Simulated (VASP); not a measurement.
# Y3AlN4: single point with r2SCAN

The system is Y3AlN4.

```
Al Y N
1.0
     5.09149    0.00000    0.00211
     0.00000    3.72450    0.00000
     0.00204    0.00000    6.61035
Al Y N
1 3 4
Direct
  0.00718 0.00000 0.65766
  0.03845 0.50000 0.16564
  0.54042 0.50000 0.82451
  0.53780 0.00000 0.35011
  0.64211 0.00000 0.66965
  0.57825 0.50000 0.16556
  0.08013 0.50000 0.80131
  0.07566 0.00000 0.36557
```

```json
{
 "Program": "VASP 6.6.1",
 "Task": "single point",
 "Functional": "r2SCAN",
 "Potentials or basis": "VASP PAW PBE potentials, release 64 (Al, Y_sv, N)",
 "Cutoff": "660 eV",
 "k mesh": "4 × 6 × 4",
 "Occupations": "fermi-dirac, width 0.02 eV",
 "Spin": "no spin polarisation"
}
```

```yaml
Pressure: 0.0 GPa
Largest_force: 0.024 eV/Å
Band_gap_on_the_k_mesh: 2.22 eV
```

Forces on the atoms (eV/Å):
```
Al   0.013  0.000  0.001
Y    0.011  0.000 -0.009
Y   -0.001  0.000  0.003
Y    0.003  0.000  0.001
N   -0.008  0.000  0.002
N   -0.010  0.000 -0.006
N   -0.006  0.000 -0.017
N   -0.002  0.000  0.024
```

Levels at points of the mesh, in eV from the valence-band top:
```
           k point  band 24  band 25  band 26  band 27  band 28  band 29  band 30  band 31  band 32  band 33
(0.00, 0.00, 0.00)    -1.25    -1.19    -0.57    -0.55     0.00     2.22     3.43     3.83     4.01     4.77
(0.50, 0.00, 0.00)    -1.67    -1.48    -1.30    -0.88    -0.49     3.19     4.11     4.87     5.34     5.80
(0.00, 0.50, 0.00)    -1.02    -0.81    -0.74    -0.70    -0.24     2.76     2.86     3.52     4.02     5.08
(0.50, 0.50, 0.00)    -1.20    -1.11    -1.01    -0.74    -0.49     3.59     3.75     4.17     5.09     5.24
(0.00, 0.00, 0.50)    -1.26    -1.18    -0.83    -0.62    -0.05     3.31     3.62     3.74     4.00     4.94
(0.50, 0.00, 0.50)    -1.51    -1.31    -1.28    -0.94    -0.86     3.71     4.62     4.89     5.66     5.80
(0.00, 0.50, 0.50)    -0.87    -0.83    -0.57    -0.34    -0.06     2.96     3.17     3.48     4.13     5.20
(0.50, 0.50, 0.50)    -1.07    -0.82    -0.70    -0.40    -0.35     3.26     4.16     4.24     5.48     5.68
```

It took 22 min on 1 thread of AMD EPYC 9755 128-Core Processor, on a shared host, peak memory 0.44 GiB.

Caveat: the PAW data sets were made with another functional, which shifts forces and pressure a little. A k mesh can miss the band edges.
